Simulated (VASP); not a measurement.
# MoS2 in VASP: further runs

MoS2 is run at these levels: r2SCAN; tasks: single point.

Program: VASP 6.6.1. These are calculated values, not measurements. Logs are shortened: lines on timing, memory, paths and dates and some standing lists are left out, and cuts for length are marked.

## 1. The cell of the first run

The cell holds a sheet with vacuum, 3 atoms: a = 3.183 Å, b = 3.183 Å, c = 18.120 Å, α = 90.00°, β = 90.00°, γ = 120.00°.

## 2. Single point, r2SCAN

File POSCAR:

```
MoS2
1.0
    3.1834533758      0.0000000000      0.0000000000
   -1.5917266879      2.7569514952      0.0000000000
    0.0000000000      0.0000000000     18.1200000000
S Mo
2 1
Direct
    0.3333333333      0.6666666667      0.4143243009
    0.3333333333      0.6666666667      0.5856756991
    0.6666666667      0.3333333333      0.5000000000
```

File INCAR.step1:

```
PREC = Accurate
ENCUT = 440
ISMEAR = 0
SIGMA = 0.01
LREAL = F
LASPH = T
NELM = 120
NBANDS = 20
GGA = PE
ALGO = Normal
EDIFF = 1E-5
LWAVE = T
LCHARG = F
GGA_COMPAT = F
NELMDL = -8
```

File INCAR.step2:

```
PREC = Accurate
ENCUT = 440
EDIFF = 1E-6
ISMEAR = 0
SIGMA = 0.01
LREAL = F
LASPH = T
NELM = 120
ALGO = Normal
ISIF = 2
LWAVE = F
LCHARG = F
METAGGA = R2SCAN
LMIXTAU = T
NBANDS = 20
ISTART = 1
GGA_COMPAT = F
```

File KPOINTS:

```
regular mesh
0
Gamma
  12 12 1
```

Potentials or basis: VASP PAW PBE potentials, release 64 (S, Mo_sv).

The run is started by

```sh
$ cat potpaw_PBE.64/S/POTCAR potpaw_PBE.64/Mo_sv/POTCAR > POTCAR
$ cp INCAR.step1 INCAR
$ mpirun -np 1 vasp_std > vasp.out
$ cp INCAR.step2 INCAR
$ mpirun -np 1 vasp_std > vasp.out
```

OUTCAR:

```text
PREC = Accurate
   ENCUT = 440
   EDIFF = 1E-6
   ISMEAR = 0
   LREAL = F
   LASPH = T
   NELM = 120
   ISIF = 2
   METAGGA = R2SCAN
   ISTART = 1

 ion  position               nearest neighbor table
   1  0.333  0.667  0.414-   3 2.41   3 2.41   3 2.41
   2  0.333  0.667  0.586-   3 2.41   3 2.41   3 2.41
   3  0.667  0.333  0.500-   1 2.41   2 2.41   1 2.41   2 2.41   1 2.41   2 2.41

  LATTYP: Found a hexagonal cell.
 ALAT       =     3.1834533758
 C/A-ratio  =     5.6919319560

  Lattice vectors:

 A1 = (   3.1834533758,   0.0000000000,   0.0000000000)
 A2 = (  -1.5917266879,   2.7569514952,   0.0000000000)
 A3 = (   0.0000000000,   0.0000000000,  18.1200000000)

Analysis of symmetry for initial positions (statically):
=====================================================================
 Subroutine PRICEL returns:
 Original cell was already a primitive cell.

 Routine SETGRP: Setting up the symmetry group for a
 hexagonal supercell.

 Subroutine GETGRP returns: Found 12 space group operations
 (whereof 12 operations were pure point group operations)
 out of a pool of 24 trial point group operations.

The static configuration has the point symmetry D_3h.

Analysis of symmetry for dynamics (positions and initial velocities):
=====================================================================
 Subroutine PRICEL returns:
 Original cell was already a primitive cell.

 Routine SETGRP: Setting up the symmetry group for a
 hexagonal supercell.

 Subroutine GETGRP returns: Found 12 space group operations
 (whereof 12 operations were pure point group operations)
 out of a pool of 24 trial point group operations.

The dynamic configuration has the point symmetry D_3h.

 Subroutine INISYM returns: Found 12 space group operations
 (whereof 12 operations are pure point group operations),
 and found     1 'primitive' translations

----------------------------------------------------------------------------------------

                                     Primitive cell

  volume of cell :     159.0325

  direct lattice vectors                    reciprocal lattice vectors
     3.183453376  0.000000000  0.000000000     0.314124280  0.181359738  0.000000000
    -1.591726688  2.756951495  0.000000000     0.000000000  0.362719475  0.000000000
     0.000000000  0.000000000 18.120000000     0.000000000  0.000000000  0.055187638

  length of vectors
     3.183453376  3.183453376 18.120000000     0.362719475  0.362719475  0.055187638

  position of ions in fractional coordinates (direct lattice)
     0.333333333  0.666666667  0.414324301
     0.333333333  0.666666667  0.585675699
     0.666666667  0.333333333  0.500000000

  ion indices of the primitive-cell ions
   primitive index   ion index
                 1           1
                 2           2
                 3           3

----------------------------------------------------------------------------------------

 KPOINTS: regular mesh

Automatic generation of k-mesh.
 Grid dimensions read from file:
 generate k-points for:   12   12    1

 Generating k-lattice:

  Cartesian coordinates                     Fractional coordinates (reciprocal lattice)
     0.026177023  0.015113311  0.000000000     0.083333333  0.000000000  0.000000000
     0.000000000  0.030226623  0.000000000     0.000000000  0.083333333  0.000000000
     0.000000000  0.000000000  0.055187638     0.000000000  0.000000000  1.000000000

  Length of vectors
     0.030226623  0.030226623  0.055187638

  Shift w.r.t. Gamma in fractional coordinates (k-lattice)
     0.000000000  0.000000000  0.000000000

 Subroutine IBZKPT returns following result:
 ===========================================

 Found     19 irreducible k-points:

 Following reciprocal coordinates:
            Coordinates               Weight
  0.000000  0.000000  0.000000      1.000000
  0.083333  0.000000  0.000000      6.000000
  0.166667 -0.000000  0.000000      6.000000
  0.250000  0.000000  0.000000      6.000000
  0.333333 -0.000000  0.000000      6.000000
  0.416667 -0.000000  0.000000      6.000000
[... 11 lines left out ...]
  0.333333  0.250000  0.000000     12.000000
  0.333333  0.333333  0.000000      2.000000
   k-points           NKPTS =     19   k-points in BZ     NKDIM =     19   number of bands    NBANDS=     20
   number of dos      NEDOS =    301   number of ions     NIONS =      3
   total plane-waves  NPLWV =  72576
   dimension x,y,z NGX =    24 NGY =   24 NGZ =  126
   dimension x,y,z NGXF=    48 NGYF=   48 NGZF=  252
   ions per type =               2   1
   NGX,Y,Z   is equivalent  to a cutoff of  12.53, 12.53, 11.56 a.u.
   NGXF,Y,Z  is equivalent  to a cutoff of  25.07, 25.07, 23.12 a.u.
 SYSTEM =  unknown system
   PREC   = accura    normal or accurate (medium, high low for compatibility)
   ISTART =      1    job   : 0-new  1-cont  2-samecut
   ICHARG =      0    charge: 1-file 2-atom 10-const
   ISPIN  =      1    spin polarized calculation?
   LNONCOLLINEAR =      F non collinear calculations
   LSORBIT =      F    spin-orbit coupling
   LASPH  =      T    aspherical Exc in radial PAW
   ENCUT  =  440.0 eV  32.34 Ry    5.69 a.u.   5.44  5.44 30.99*2*pi/ulx,y,z
   NELM   =    120;   NELMIN=  2; NELMDL=  0     # of ELM steps
   EDIFF  = 0.1E-05   stopping-criterion for ELM
   LREAL  =      F    real-space projection
[... 7 lines left out ...]
   TEBEG  =    0.0;   TEEND  =   0.0 temperature during run
   PSTRESS=    0.0 pullay stress
   NELECT =      26.0000    total number of electrons
   NUPDOWN=      -1.0000    fix difference up-down
   EMIN   =  10.00;   EMAX   =-10.00  energy-range for DOS
   EFERMI =   0.00;   METHOD = LEGACY
   ISMEAR =     0;   SIGMA  =   0.01  broadening in eV -4-tet -1-fermi 0-gaus
   EFERMI_NEDOS =   21; number of points for ismear=-14 and -15
   IALGO  =     38    algorithm
   IMIX   =      4    mixing-type and parameters
     AMIX     =   0.40;   BMIX     =  1.00
     AMIX_MAG =   1.60;   BMIX_MAG =  1.00
  volume/ion in A,a.u.               =      53.01       357.73
  Fermi-wavevector in a.u.,A,eV,Ry     =   0.895167  1.691620 10.902672  0.801324
  Thomas-Fermi vector in A             =   2.017464
   LORBIT       =      0    0 simple, 1 ext, 2 COOP (PROOUT), +10 PAW based schemes
   METAGGA = R2SCAN    functional components
   LHFCALC =     F    Hartree Fock is set to
   AEXX    =    0.0000 exact exchange contribution
   IVDW    =     0    specifies the selected vdW correction
   LEPSILON=     F    determine dielectric tensor
   LRPA    =     F    only Hartree local field effects (RPA)
 non-spin polarized calculation
 Gauss-broadening in eV      SIGMA  =   0.01
  energy-cutoff  :      440.00
  volume of cell :      159.03
 maximum number of plane-waves:      3385
 NGX is ok and might be reduce to    24

 number of electron      26.0000000 magnetization

 Free energy of the ion-electron system (eV)
  ---------------------------------------------------
  ext. energy  EPLUGINS =         0.00000000
  ---------------------------------------------------
  free energy    TOTEN  =       -45.00029611 eV

  energy without entropy =      -45.00029611  energy(sigma->0) =      -45.00029611

 E-fermi :  -1.6737     XC(G=0):  -4.2399

 val. band max:       -1.7622710351   @ k =   0.0000   0.0000   0.0000
 cond. band min:      -0.0699606316   @ k =   0.3333   0.3333   0.0000
 fundamental gap:      1.6923104035
 Fermi energy:        -1.6736723603

 k-point     1 :       0.0000    0.0000    0.0000
  band No.  band energies     occupation
      1     -64.6232      2.00000
      2     -38.0361      2.00000
      3     -37.8274      2.00000
      4     -37.8274      2.00000
      5     -16.6000      2.00000
      6     -15.1973      2.00000
[... 12 lines left out ...]
     19       4.5397      0.00000
     20       4.8970      0.00000

 k-point     2 :       0.0833    0.0000    0.0000
  band No.  band energies     occupation
      1     -64.6204      2.00000
      2     -38.0306      2.00000
      3     -37.8549      2.00000
      4     -37.8336      2.00000
      5     -16.4931      2.00000
      6     -15.1557      2.00000
[... 12 lines left out ...]
     19       4.6752      0.00000
     20       5.2594      0.00000

 k-point     3 :       0.1667   -0.0000    0.0000
  band No.  band energies     occupation
      1     -64.6128      2.00000
      2     -38.0155      2.00000
      3     -37.9293      2.00000
      4     -37.8506      2.00000
      5     -16.1897      2.00000
      6     -15.0378      2.00000
[... 12 lines left out ...]
     19       5.0719      0.00000
     20       5.7707      0.00000

 k-point     4 :       0.2500    0.0000    0.0000
  band No.  band energies     occupation
      1     -64.6025      2.00000
      2     -38.0297      2.00000
      3     -37.9948      2.00000
      4     -37.8736      2.00000
      5     -15.7421      2.00000
      6     -14.8654      2.00000
[... 12 lines left out ...]
     19       5.6915      0.00000
     20       6.3278      0.00000

 k-point     5 :       0.3333   -0.0000    0.0000
  band No.  band energies     occupation
      1     -64.5921      2.00000
      2     -38.1286      2.00000
      3     -37.9740      2.00000
      4     -37.8965      2.00000
      5     -15.2424      2.00000
      6     -14.6772      2.00000
[... 12 lines left out ...]
     19       6.3593      0.00000
     20       6.6292      0.00000
[... 238 lines left out ...]
      6     -14.3958      2.00000
[... 12 lines left out ...]
     19       7.8753      0.00000
     20       7.9990      0.00000

 k-point    17 :       0.2500    0.2500    0.0000
  band No.  band energies     occupation
      1     -64.5817      2.00000
      2     -38.1528      2.00000
      3     -37.9954      2.00000
      4     -37.9533      2.00000
      5     -14.6910      2.00000
      6     -14.4455      2.00000
[... 12 lines left out ...]
     19       7.1073      0.00000
     20       7.5616      0.00000

 k-point    18 :       0.3333    0.2500    0.0000
  band No.  band energies     occupation
      1     -64.5779      2.00000
      2     -38.1579      2.00000
      3     -38.0350      2.00000
      4     -37.9457      2.00000
      5     -14.4688      2.00000
      6     -14.3512      2.00000
[... 12 lines left out ...]
     19       6.9256      0.00000
     20       8.1667      0.00000

 k-point    19 :       0.3333    0.3333    0.0000
  band No.  band energies     occupation
      1     -64.5765      2.00000
      2     -38.1284      2.00000
      3     -38.0811      2.00000
      4     -37.9429      2.00000
      5     -14.3886      2.00000
      6     -14.3116      2.00000
[... 12 lines left out ...]
     19       6.3611      0.00000
     20       8.4748      0.00000

------------------------ aborting loop because EDIFF is reached ----------------------------------------

  FORCE on cell =-STRESS in cart. coord.  units (eV):
  Direction    XX          YY          ZZ          XY          YZ          ZX
  --------------------------------------------------------------------------------------
  -------------------------------------------------------------------------------------
  Total       -0.0080816     -0.0080816     -0.0410392      0.0000000      0.0000000      0.0000000
  in kB       -0.0814185     -0.0814185     -0.4134501      0.0000000      0.0000000      0.0000000
  external PRESSURE =      -0.1920957 kB  Pullay stress =       0.0000000 kB

 VOLUME and BASIS-vectors are now :
 -----------------------------------------------------------------------------
  energy-cutoff  :      440.00
  volume of cell :      159.03
      direct lattice vectors                 reciprocal lattice vectors
     3.183453376  0.000000000  0.000000000     0.314124280  0.181359738  0.000000000
    -1.591726688  2.756951495  0.000000000     0.000000000  0.362719475  0.000000000
     0.000000000  0.000000000 18.120000000     0.000000000  0.000000000  0.055187638

 POSITION                                       TOTAL-FORCE (eV/Angst)
 -----------------------------------------------------------------------------------
     -0.00000      1.83797      7.50756        -0.000000      0.000000     -0.004489
     -0.00000      1.83797     10.61244        -0.000000     -0.000000      0.004489
      1.59173      0.91898      9.06000         0.000000     -0.000000      0.000000
 -----------------------------------------------------------------------------------
    total drift:                                0.000000     -0.000000      0.000000

  FREE ENERGIE OF THE ION-ELECTRON SYSTEM (eV)
  ---------------------------------------------------
  free  energy   TOTEN  =       -45.0002961082 eV

  energy  without entropy=      -45.0002961082  energy(sigma->0) =      -45.00029611
```

Wall time 3.7 min (1 thread of Intel Xeon (Emerald Rapids), shared host); peak memory 0.3 GiB.

What came out:

```yaml
Free_energy: -45.0003 eV
Largest_force: 0.004 eV/Å
Band_gap_on_the_k_mesh: 1.69 eV (least direct gap 1.77 eV)
```

Forces in eV/Å, atoms in the order of the input:
```
S    0.000  0.000 -0.004
S    0.000  0.000  0.004
Mo   0.000  0.000  0.000
```

Caveat: the PAW data sets were made with another functional, which shifts forces and pressure a little.

## 3. Single point, r2SCAN

This run uses another cell than the first one.

File POSCAR:

```
MoS2
1.0
    3.1675361089      0.0000000000      0.0000000000
   -1.5837680545      2.7431667377      0.0000000000
    0.0000000000      0.0000000000     18.1200000000
S Mo
2 1
Direct
    0.3333333333      0.6666666667      0.4140439165
    0.3333333333      0.6666666667      0.5859560835
    0.6666666667      0.3333333333      0.5000000000
```

File INCAR.step1:

```
  PREC = Accurate
  ENCUT = 440
  ISMEAR = 0
  SIGMA = 0.01
  LREAL = False
  LASPH = True
  NELM = 120
  NBANDS = 20
  GGA = PE
  ALGO = Normal
  EDIFF = 1E-5
  LWAVE = True
  LCHARG = False
  GGA_COMPAT = False
  NELMDL = -8
```

File INCAR.step2:

```
  PREC = Accurate
  ENCUT = 440
  EDIFF = 1E-6
  ISMEAR = 0
  SIGMA = 0.01
  LREAL = False
  LASPH = True
  NELM = 120
  ALGO = Normal
  ISIF = 2
  LWAVE = False
  LCHARG = False
  METAGGA = R2SCAN
  LMIXTAU = True
  NBANDS = 20
  ISTART = 1
  GGA_COMPAT = False
```

KPOINTS is that of step 2.

Potentials or basis: VASP PAW PBE potentials, release 64 (S, Mo_sv).

The run is started by

```sh
$ cat potpaw_PBE.64/S/POTCAR potpaw_PBE.64/Mo_sv/POTCAR > POTCAR
$ cp INCAR.step1 INCAR
$ mpirun -np 1 vasp_std > vasp.out
$ cp INCAR.step2 INCAR
$ mpirun -np 1 vasp_std > vasp.out
```

Run time: 8.5 min. Hardware: 1 thread of Intel Xeon (Emerald Rapids), shared host; peak memory 0.29 GiB.

It converged, with:

| Item | Value |
| --- | --- |
| Free energy | -44.9974 eV |
| Largest force | 0.006 eV/Å |
| Band gap on the k mesh | 1.82 eV (least direct gap 1.83 eV) |

Forces on the atoms (eV/Å):
```
S    0.000  0.000 -0.006
S    0.000  0.000  0.006
Mo   0.000  0.000  0.000
```

Levels at points of the mesh, in eV from the valence-band top:
| k point | band 11 | band 12 | band 13 | band 14 | band 15 | band 16 |
| --- | --- | --- | --- | --- | --- | --- |
| (0.00, 0.00, 0.00) | -1.61 | -1.61 | 0.00 | 2.99 | 2.99 | 3.23 |
| (0.50, 0.00, 0.00) | -2.03 | -1.07 | -0.66 | 2.44 | 2.97 | 4.24 |

Caveat: the PAW data sets were made with another functional, which shifts forces and pressure a little.

## 4. Single point, r2SCAN

This run uses another cell than the first one.

File POSCAR:

```
MoS2
1.0
    3.2152879095      0.0000000000      0.0000000000
   -1.6076439548      2.7845210101      0.0000000000
    0.0000000000      0.0000000000     18.1200000000
S Mo
2 1
Direct
    0.3333333333      0.6666666667      0.4148733888
    0.3333333333      0.6666666667      0.5851266112
    0.6666666667      0.3333333333      0.5000000000
```

File INCAR.step1:

```
ALGO = Normal ; EDIFF = 1E-5
ENCUT = 440 ; GGA = PE
GGA_COMPAT = F ; ISMEAR = 0
LASPH = T ; LCHARG = F
LREAL = F ; LWAVE = T
NBANDS = 20 ; NELM = 120
NELMDL = -8 ; PREC = Accurate
SIGMA = 0.01
```

File INCAR.step2:

```
ALGO = Normal ; EDIFF = 1E-6
ENCUT = 440 ; GGA_COMPAT = F
ISIF = 2 ; ISMEAR = 0
ISTART = 1 ; LASPH = T
LCHARG = T ; LELF = T
LMIXTAU = T ; LREAL = F
LVHAR = T ; LWAVE = F
METAGGA = R2SCAN ; NBANDS = 20
NELM = 120 ; PREC = Accurate
SIGMA = 0.01
```

File KPOINTS:

```
k-points
0
Gamma
  12 12 1
```

The run is started by

```sh
$ cat potpaw_PBE.64/S/POTCAR potpaw_PBE.64/Mo_sv/POTCAR > POTCAR
$ cp INCAR.step1 INCAR
$ mpirun -np 1 vasp_std > vasp.out
$ cp INCAR.step2 INCAR
$ mpirun -np 1 vasp_std > vasp.out
```

It took 2.8 min on 1 thread of Intel Xeon 8481C, shared host; peak memory 0.3 GiB.

The run converged. Its results:

```
Free energy            : -44.9915 eV
Largest force          : 0.004 eV/Å
Band gap on the k mesh : 1.45 eV (least direct gap 1.66 eV)
```

Forces on the atoms (eV/Å):
```
S    0.000  0.000 -0.004
S    0.000  0.000  0.004
Mo   0.000  0.000  0.000
```

Levels at points of the mesh, in eV from the valence-band top:
| k point | band 9 | band 10 | band 11 | band 12 | band 13 | band 14 | band 15 | band 16 | band 17 | band 18 |
| --- | --- | --- | --- | --- | --- | --- | --- | --- | --- | --- |
| (0.00, 0.00, 0.00) | -3.03 | -1.90 | -1.89 | -1.89 | 0.00 | 2.70 | 2.70 | 2.99 | 2.99 | 5.86 |
| (0.50, 0.00, 0.00) | -4.38 | -3.55 | -2.05 | -1.36 | -0.78 | 2.10 | 2.64 | 4.01 | 4.37 | 6.44 |

Caveat: the PAW data sets were made with another functional, which shifts forces and pressure a little.

## 5. Single point, r2SCAN

This run uses another cell than the first one.

File POSCAR:

```
MoS2
1.0
    3.1993706427      0.0000000000      0.0000000000
   -1.5996853213      2.7707362527      0.0000000000
    0.0000000000      0.0000000000     18.1200000000
S Mo
2 1
Direct
    0.3333333333      0.6666666667      0.4146012389
    0.3333333333      0.6666666667      0.5853987611
    0.6666666667      0.3333333333      0.5000000000
```

File INCAR.step1:

```
SYSTEM = MoS2
PREC = Accurate
ENCUT = 440
ISMEAR = 0
SIGMA = 0.01
LREAL = .False.
LASPH = .True.
NELM = 120
NBANDS = 20
GGA = PE
ALGO = Normal
EDIFF = 1E-5
LWAVE = .True.
LCHARG = .False.
GGA_COMPAT = .False.
NELMDL = -8
```

File INCAR.step2:

```
SYSTEM = MoS2
PREC = Accurate
ENCUT = 440
EDIFF = 1E-6
ISMEAR = 0
SIGMA = 0.01
LREAL = .False.
LASPH = .True.
NELM = 120
ALGO = Normal
ISIF = 2
LWAVE = .False.
LCHARG = .True.
METAGGA = R2SCAN
LMIXTAU = .True.
LELF = .True.
LVHAR = .True.
NBANDS = 20
ISTART = 1
GGA_COMPAT = .False.
```

File KPOINTS:

```
regular mesh
0
Gamma
  12 12 1
  0 0 0
```

The run is started by

```sh
$ cat potpaw_PBE.64/S/POTCAR potpaw_PBE.64/Mo_sv/POTCAR > POTCAR
$ cp INCAR.step1 INCAR
$ mpirun -np 1 vasp_std > vasp.out
$ cp INCAR.step2 INCAR
$ mpirun -np 1 vasp_std > vasp.out
```

Run time: 3.6 min. Hardware: 1 thread of Intel Xeon 8481C, shared host; peak memory 0.29 GiB.

The run converged. Its results:

- Free energy: -44.9983 eV
- Largest force: 0.004 eV/Å
- Band gap on the k mesh: 1.57 eV (least direct gap 1.72 eV)

Forces on the atoms (eV/Å):
```
S    0.000  0.000 -0.004
S    0.000  0.000  0.004
Mo   0.000  0.000  0.000
```

Levels at points of the mesh, in eV from the valence-band top:
```csv
k point,band 10,band 11,band 12,band 13,band 14,band 15,band 16,band 17
"(0.00, 0.00, 0.00)",-1.91,-1.80,-1.80,0.00,2.79,2.79,3.07,3.07
"(0.50, 0.00, 0.00)",-3.49,-2.04,-1.27,-0.74,2.21,2.75,4.09,4.45
```

Caveat: the PAW data sets were made with another functional, which shifts forces and pressure a little.

## 6. Summary

| cell | gap on the mesh (eV) |
| --- | --- |
| a = 3.183, b = 3.183, c = 18.120 Å, angles 90.0, 90.0, 120.0°, 3 atoms, atomic positions A | 1.69 |
| a = 3.168, b = 3.168, c = 18.120 Å, angles 90.0, 90.0, 120.0°, 3 atoms, atomic positions B | 1.82 |
| a = 3.215, b = 3.215, c = 18.120 Å, angles 90.0, 90.0, 120.0°, 3 atoms, atomic positions C | 1.45 |
| a = 3.199, b = 3.199, c = 18.120 Å, angles 90.0, 90.0, 120.0°, 3 atoms, atomic positions D | 1.57 |

Alike in all rows: task single point; level r2SCAN; potentials or basis VASP PAW PBE potentials, release 64 (S, Mo_sv); no spin polarisation; k mesh 12 × 12 × 1; cutoff (eV) 440; smearing gaussian 0.01 eV.

Caveats: the PAW data sets were made with another functional, which shifts forces and pressure a little.

Total energies depend on the potentials used, so only differences within one code and one set of settings carry meaning.
